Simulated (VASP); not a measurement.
# Si15H2C16 (a cell with a defect) in VASP: further runs

Runs on Si15H2C16 (a cell with a defect). Level: PBE. Tasks: single point.

All numbers are computed with VASP 6.6.1; they aren't measurements. Logs are shortened: lines on timing, memory, paths and dates and some standing lists are left out, and cuts for length are marked.

## 1. The cell of the first run

The cell holds a defect, 33 atoms: a = 6.188 Å, b = 6.188 Å, c = 10.129 Å, α = 90.00°, β = 90.00°, γ = 120.00°.

## 2. Single point, PBE, collinear spin

INCAR

```
SYSTEM = Si15H2C16
PREC = Accurate ; ENCUT = 520
EDIFF = 1E-6 ; ISMEAR = -1
SIGMA = 0.01 ; LREAL = Auto
LASPH = .True. ; NELM = 200
ALGO = Normal ; ISIF = 2
LWAVE = .False. ; LCHARG = .True.
ISPIN = 2 ; MAGMOM = 0 0 0 0 0 0 0 0 0 0 0 0.01 0 0 0 0.05 0.42 0.03 0.08 0.05 0.06 0.04 0.09 0.05 0.06 0.05 0.05 0.13 0.06 0.51 0.09 0.01 0.01
LORBIT = 11 ; NUPDOWN = 3.0
GGA = PE ; LELF = .True.
LVHAR = .True. ; NELECT = 125.0
NBANDS = 89 ; GGA_COMPAT = .False.
```

KPOINTS

```
regular mesh
0
Gamma
  1 1 1
  0 0 0
```

POSCAR

```
Si15H2C16
1.0
    6.1879230256      0.0000000581      0.0000000000
   -3.0939615631      5.3588985078      0.0000000000
    0.0000000000      0.0000000000     10.1287833594
Si C H
15 16 2
Direct
    0.3335255405      0.1639679314      0.9378685150
    0.0009967455     -0.0048340660      0.6880184512
   -0.0039153416      0.0002957712      0.1881613724
    0.3327381957      0.6636053341      0.9375707187
    0.1647438284      0.8335968653      0.4376592518
   -0.0002215393      0.4969832270      0.6874124104
   -0.0050417524      0.5043339422      0.1869608426
    0.8341200192      0.1639305510      0.9376800607
    0.6603274599      0.3328071446      0.4364397894
    0.5022543983     -0.0019591761      0.6878895659
    0.4961589071      0.0023983995      0.1874504779
    0.8324084165      0.6634663253      0.9370516607
    0.6719642996      0.8438065537      0.4383112003
    0.4978568414      0.4971218900      0.6894257653
    0.4990507921      0.5042562050      0.1885884361
    0.3349520722      0.1627296250      0.7495090120
    0.1622462613      0.3369856662      0.2320792874
   -0.0006268795     -0.0071647388      0.5023687560
   -0.0012649002     -0.0035020134     -0.0008861421
    0.3338117525      0.6635013932      0.7492004942
    0.1637000928      0.8369726117      0.2493995641
   -0.0077564789      0.5079107405      0.5021174907
   -0.0013678074      0.4983833181     -0.0011474672
    0.8356802058      0.1628002152      0.7490136390
    0.6621693406      0.3354326042      0.2488445401
    0.4986270985      0.0019667352      0.4996530368
    0.4997401510     -0.0027898985     -0.0008379360
    0.8342063620      0.6623258537      0.7496777799
    0.6628826256      0.8375401867      0.2481252802
    0.5306217316      0.5220542150      0.5048508809
    0.5004211952      0.4983194296     -0.0001886108
    0.1279975510      0.1886601258      0.4722742542
    0.0902085544      0.4165092284      0.4605951180
```

Potentials or basis: VASP PAW PBE potentials, release 64 (Si, C, H).

Command:

```
$ cat potpaw_PBE.64/Si/POTCAR potpaw_PBE.64/C/POTCAR potpaw_PBE.64/H/POTCAR > POTCAR
$ mpirun -np 1 vasp_gam > vasp.out
```

OUTCAR:

```text
SYSTEM = Si15H2C16
   PREC = Accurate
   ENCUT = 520
   EDIFF = 1E-6
   ISMEAR = -1
   LREAL = Auto
   LASPH = .True.
   NELM = 200
   ISIF = 2
   ISPIN = 2
   LORBIT = 11
   NUPDOWN = 3.0
   GGA = PE
   NELECT = 125.0

 ion  position               nearest neighbor table
   1  0.334  0.164  0.938-  27 1.89  19 1.90  31 1.90  16 1.91  11 3.07  14 3.09  12 3.09   8 3.09
                             4 3.09   4 3.09   2 3.10   8 3.10  12 3.10  10 3.10   3 3.11  15 3.13
   2  0.001  0.995  0.688-  18 1.88  24 1.89  28 1.89  16 1.89   5 3.08   6 3.08  13 3.08  12 3.09
                            14 3.09  10 3.09  10 3.10   1 3.10  14 3.10   8 3.10   6 3.11
   3  0.996  0.000  0.188-  17 1.86  21 1.88  29 1.89  19 1.92   7 3.07  13 3.07  15 3.07   8 3.08
                            11 3.09  11 3.10   5 3.10   1 3.11  15 3.12  12 3.12   7 3.12
   4  0.333  0.664  0.938-  31 1.89  27 1.89  23 1.90  20 1.91  14 3.08  15 3.08   8 3.09  12 3.09
                             1 3.09   1 3.09  12 3.10   6 3.10   8 3.10  10 3.10   7 3.11  11 3.12
   5  0.165  0.834  0.438-  18 1.86  22 1.86  26 1.90  21 1.91   2 3.08   9 3.08  13 3.08   7 3.09
                            11 3.09   3 3.10   6 3.11  13 3.11   9 3.11  10 3.11
   6  1.000  0.497  0.687-  22 1.88  28 1.88  20 1.90  24 1.90   2 3.08  14 3.08  10 3.08  12 3.10
                             4 3.10   8 3.10  10 3.10  14 3.11   5 3.11   2 3.11   9 3.13
   7  0.995  0.504  0.187-  17 1.85  25 1.89  21 1.89  23 1.91  12 3.06   3 3.07  15 3.07  11 3.09
                             5 3.09  11 3.10   9 3.10   4 3.11   8 3.12  15 3.12   3 3.12
   8  0.834  0.164  0.938-  19 1.89  23 1.90  27 1.90  24 1.91   3 3.08   4 3.09   1 3.09  12 3.09
                            10 3.09  12 3.10   1 3.10   4 3.10   6 3.10   2 3.10  11 3.11   7 3.12
   9  0.660  0.333  0.436-  30 1.85  26 1.89  22 1.90  25 1.90  13 3.06   5 3.08  15 3.08  11 3.08
                             7 3.10  14 3.10   5 3.11  10 3.12   6 3.13  13 3.13
  10  0.502  0.998  0.688-  16 1.89  24 1.89  20 1.90  26 1.91  13 3.07   6 3.08  14 3.09   8 3.09
                             2 3.09   2 3.10   4 3.10  14 3.10   1 3.10   6 3.10   5 3.11   9 3.12
  11  0.496  0.002  0.187-  29 1.88  21 1.89  25 1.89  27 1.91   1 3.07   9 3.08   3 3.09  15 3.09
                             7 3.09   5 3.09   7 3.10  15 3.10   3 3.10  13 3.11   8 3.11   4 3.12
  12  0.832  0.663  0.937-  23 1.88  31 1.89  19 1.89  28 1.90   7 3.06  14 3.08   2 3.09   1 3.09
                             8 3.09   4 3.09   4 3.10   8 3.10   6 3.10   1 3.10  15 3.11   3 3.12
  13  0.672  0.844  0.438-  30 1.86  18 1.87  26 1.88  29 1.93   9 3.06  10 3.07   3 3.07   5 3.08
                             2 3.08   5 3.11  11 3.11  15 3.12   9 3.13
  14  0.498  0.497  0.689-  20 1.87  30 1.88  16 1.89  28 1.90   4 3.08   6 3.08  12 3.08   1 3.09
                            10 3.09   2 3.09   2 3.10  10 3.10   9 3.10   6 3.11
  15  0.499  0.504  0.189-  17 1.86  25 1.88  29 1.89  31 1.91   7 3.07   3 3.07   9 3.08   4 3.08
                            11 3.09  11 3.10  12 3.11   3 3.12  13 3.12   7 3.12   1 3.13
  16  0.335  0.163  0.750-  10 1.89  14 1.89   2 1.89   1 1.91
  17  0.162  0.337  0.232-   7 1.85  15 1.86   3 1.86
  18  0.999  0.993  0.502-  32 1.11   5 1.86  13 1.87   2 1.88
  19  0.999  0.996  0.999-   8 1.89  12 1.89   1 1.90   3 1.92
  20  0.334  0.664  0.749-  14 1.87   6 1.90  10 1.90   4 1.91
  21  0.164  0.837  0.249-   3 1.88  11 1.89   7 1.89   5 1.91
  22  0.992  0.508  0.502-  33 1.10   5 1.86   6 1.88   9 1.90
  23  0.999  0.498  0.999-  12 1.88   4 1.90   8 1.90   7 1.91
  24  0.836  0.163  0.749-   2 1.89  10 1.89   6 1.90   8 1.91
  25  0.662  0.335  0.249-  15 1.88  11 1.89   7 1.89   9 1.90
  26  0.499  0.002  0.500-  13 1.88   9 1.89   5 1.90  10 1.91
  27  0.500  0.997  0.999-   1 1.89   4 1.89   8 1.90  11 1.91
  28  0.834  0.662  0.750-   6 1.88   2 1.89  12 1.90  14 1.90
  29  0.663  0.838  0.248-  11 1.88  15 1.89   3 1.89  13 1.93
  30  0.531  0.522  0.505-   9 1.85  13 1.86  14 1.88
  31  0.500  0.498  1.000-  12 1.89   4 1.89   1 1.90  15 1.91
  32  0.128  0.189  0.472-  18 1.11
  33  0.090  0.417  0.461-  22 1.10

  LATTYP: Found a hexagonal cell.
 ALAT       =     6.1879230256
 C/A-ratio  =     1.6368631797

  Lattice vectors:

 A1 = (   6.1879230256,   0.0000000581,   0.0000000000)
 A2 = (  -3.0939615631,   5.3588985078,   0.0000000000)
 A3 = (   0.0000000000,   0.0000000000,  10.1287833594)

Analysis of symmetry for initial positions (statically):
=====================================================================
 Subroutine PRICEL returns:
 Original cell was already a primitive cell.

 Routine SETGRP: Setting up the symmetry group for a
 hexagonal supercell.

 Subroutine GETGRP returns: Found  1 space group operations
 (whereof  1 operations were pure point group operations)
 out of a pool of 24 trial point group operations.

The static configuration has the point symmetry C_1 .

Analysis of symmetry for dynamics (positions and initial velocities):
=====================================================================
 Subroutine PRICEL returns:
 Original cell was already a primitive cell.

 Routine SETGRP: Setting up the symmetry group for a
 hexagonal supercell.
[... 158 lines left out ...]
   LREAL  =      T    real-space projection
   EDIFFG = 0.1E-04   stopping-criterion for IOM
   NSW    =      0    number of steps for IOM
   IBRION =     -1    ionic relax: 0-MD 1-quasi-New 2-CG
   NFREE  =      0    steps in history (QN), initial steepest desc. (CG)
   ISIF   =      2    stress and relaxation
   ISYM   =      2    0-nonsym 1-usesym 2-fastsym
   POTIM  = 0.5000    time-step for ionic-motion
   TEBEG  =    0.0;   TEEND  =   0.0 temperature during run
   PSTRESS=    0.0 pullay stress
   NELECT =     125.0000    total number of electrons
   NUPDOWN=       3.0000    fix difference up-down
   EMIN   =  10.00;   EMAX   =-10.00  energy-range for DOS
   EFERMI =   0.00;   METHOD = LEGACY
   ISMEAR =    -1;   SIGMA  =   0.01  broadening in eV -4-tet -1-fermi 0-gaus
   EFERMI_NEDOS =   21; number of points for ismear=-14 and -15
   IALGO  =     38    algorithm
   IMIX   =      4    mixing-type and parameters
     AMIX     =   0.40;   BMIX     =  1.00
     AMIX_MAG =   1.60;   BMIX_MAG =  1.00
  volume/ion in A,a.u.               =      10.18        68.68
  Fermi-wavevector in a.u.,A,eV,Ry     =   1.177567  2.225279 18.866707  1.386664
  Thomas-Fermi vector in A             =   2.313911
   LORBIT       =     11    0 simple, 1 ext, 2 COOP (PROOUT), +10 PAW based schemes
   GGA     = PE    functional components
   LHFCALC =     F    Hartree Fock is set to
   AEXX    =    0.0000 exact exchange contribution
   IVDW    =     0    specifies the selected vdW correction
   LEPSILON=     F    determine dielectric tensor
   LRPA    =     F    only Hartree local field effects (RPA)
 spin polarized calculation
  energy-cutoff  :      520.00
  volume of cell :      335.88
 maximum number of plane-waves:      4519
 NGX is ok and might be reduce to    48

 number of electron     125.0000001 magnetization       2.9999929

 Free energy of the ion-electron system (eV)
  ---------------------------------------------------
  ext. energy  EPLUGINS =         0.00000000
  ---------------------------------------------------
  free energy    TOTEN  =      -227.64294065 eV

  energy without entropy =     -227.64238491  energy(sigma->0) =     -227.64266278

 E-fermi :   7.6388     XC(G=0): -11.0322

 val. band max:        8.0449231634   @ k =   0.0000   0.0000   0.0000
 cond. band min:       7.6932511502   @ k =   0.0000   0.0000   0.0000
 fundamental gap:     -0.3516720131
 Fermi energy:         8.3029069862

 spin component 1

 k-point     1 :       0.0000    0.0000    0.0000
  band No.  band energies     occupation
      1      -7.7284      1.00000
      2      -6.6114      1.00000
      3      -6.4696      1.00000
      4      -4.4867      1.00000
      5      -4.4535      1.00000
      6      -4.3393      1.00000
[... 66 lines left out ...]
     73      11.9485      0.00000
     74      12.3172      0.00000
 Fermi energy:         7.6388305907

 spin component 2

 k-point     1 :       0.0000    0.0000    0.0000
  band No.  band energies     occupation
      1      -7.6230      1.00000
      2      -6.4793      1.00000
      3      -6.3563      1.00000
      4      -4.3823      1.00000
      5      -4.3432      1.00000
      6      -4.1972      1.00000
[... 66 lines left out ...]
     73      11.9817      0.00000
     74      12.3707      0.00000
 [bands above 74 left out]

------------------------ aborting loop because EDIFF is reached ----------------------------------------

  FORCE on cell =-STRESS in cart. coord.  units (eV):
  Direction    XX          YY          ZZ          XY          YZ          ZX
  --------------------------------------------------------------------------------------
  -------------------------------------------------------------------------------------
  Total       10.6105732      9.2144811    -18.6604407     -0.9249529      0.3412193      1.2354661
  in kB       50.6141221     43.9545409    -89.0132708     -4.4121723      1.6276704      5.8933699
  external PRESSURE =       1.8517974 kB  Pullay stress =       0.0000000 kB

 VOLUME and BASIS-vectors are now :
 -----------------------------------------------------------------------------
  energy-cutoff  :      520.00
  volume of cell :      335.88
      direct lattice vectors                 reciprocal lattice vectors
     6.187923026  0.000000058  0.000000000     0.161605112  0.093302757  0.000000000
    -3.093961563  5.358898508  0.000000000    -0.000000002  0.186605511  0.000000000
     0.000000000  0.000000000 10.128783359     0.000000000  0.000000000  0.098728541

 POSITION                                       TOTAL-FORCE (eV/Angst)
 -----------------------------------------------------------------------------------
      1.55652      0.87869      9.49947        -0.374477     -0.090455      0.049238
     -3.07284      5.33299      6.96879         0.253064      0.192596      0.379951
      6.16278      0.00159      1.90585        -0.431200      0.335408      0.047507
      0.00579      3.55619      9.49645        -0.321201     -0.052303      0.087226
     -1.55969      4.46716      4.43296         0.461735      0.087267     -0.041706
      4.64891      2.66328      6.96265         0.336791      0.061420      0.309443
[... 25 lines left out ...]
      0.20833      1.01101      4.78356        -0.313598     -1.029459      0.059654
     -0.73046      2.23203      4.66527        -0.612361      0.368420      0.046796
 -----------------------------------------------------------------------------------
    total drift:                                0.012231      0.046479      0.006035

  FREE ENERGIE OF THE ION-ELECTRON SYSTEM (eV)
  ---------------------------------------------------
  free  energy   TOTEN  =      -227.6429406472 eV

  energy  without entropy=     -227.6423849110  energy(sigma->0) =     -227.64266278

 total charge

# of ion       s       p       d       tot
------------------------------------------
    1        0.668   0.973   0.000   1.640
    2        0.669   0.979   0.000   1.648
    3        0.663   0.984   0.000   1.647
    4        0.668   0.974   0.000   1.641
    5        0.678   0.994   0.000   1.672
    6        0.668   0.978   0.000   1.646
[... 25 lines left out ...]
   32        0.615   0.051   0.000   0.666
   33        0.624   0.053   0.000   0.677
--------------------------------------------------
tot         23.995  42.889   0.000  66.884

 magnetization (x)

# of ion       s       p       d       tot
------------------------------------------
    1       -0.001   0.001   0.000  -0.000
    2       -0.002   0.001   0.000  -0.000
    3       -0.004  -0.002   0.000  -0.006
    4       -0.001   0.001   0.000  -0.000
    5       -0.002  -0.002   0.000  -0.004
    6       -0.002   0.001   0.000  -0.000
[... 25 lines left out ...]
   32        0.013   0.003   0.000   0.016
   33        0.015   0.002   0.000   0.018
--------------------------------------------------
tot          0.093   1.513   0.000   1.606
```

It took 2.9 min on 1 thread of Intel Xeon 8481C, shared host; peak memory 0.55 GiB.

Results:

```yaml
Free_energy: -227.6429 eV
Largest_force: 1.552 eV/Å
Net_moment: 3.00 μB per cell
Site_moments: Si -0.00, -0.01, +0.00, +0.01 (each value once); C +0.04, +0.36, +0.08, +0.07, +0.05, +0.09, +0.11, +0.43 (each value once); H +0.02 μB
Valence_electrons_inside_the_program's_atomic_spheres: Si 1.64, 1.65, 1.67, 1.66, 1.63 (each value once); C 2.56, 2.48, 2.60, 2.55, 2.47 (each value once); H 0.67, 0.68
```

Forces in eV/Å, atoms in the order of the input:
```
Si  -0.374 -0.090  0.049
Si   0.253  0.193  0.380
Si  -0.431  0.335  0.048
Si  -0.321 -0.052  0.087
Si   0.462  0.087 -0.042
Si   0.337  0.061  0.309
Si   0.134 -0.398  0.289
Si  -0.365 -0.070  0.006
Si   0.170  0.150 -0.072
Si   0.166  0.075 -0.009
Si  -0.155 -0.107 -0.066
Si  -0.239  0.016  0.313
Si  -0.470 -0.222 -0.671
Si   0.541  0.170 -0.192
Si  -0.668 -0.320  0.274
C   -0.396  0.055 -0.070
C    0.342 -0.002 -1.513
C    0.400  0.204  0.177
C    0.396  0.203 -0.085
C   -0.412 -0.020 -0.039
C    0.160 -0.187  0.169
C   -0.229 -0.123 -0.175
C    0.328  0.113 -0.134
C   -0.257  0.020 -0.141
C    0.276  0.077  0.170
C   -0.293 -0.132 -0.357
C    0.208  0.171  0.087
C   -0.324  0.026 -0.007
C    0.577  0.013  0.505
C    0.932  0.348  0.805
C    0.178  0.067 -0.204
H   -0.314 -1.029  0.060
H   -0.612  0.368  0.047
```

Caveat: the k points lie up to 1.17 Å⁻¹ apart, too coarse for converged energies, forces and pressures; the cell carries a net charge on a neutralising background, which shifts energy and pressure; the cell is charged against a uniform background, so pressure and absolute levels hang on convention; the moment is held away from its start; the total moment is fixed, so each spin has its own Fermi level and the state may be an excited one.

(Continued in part 2 of 2.)
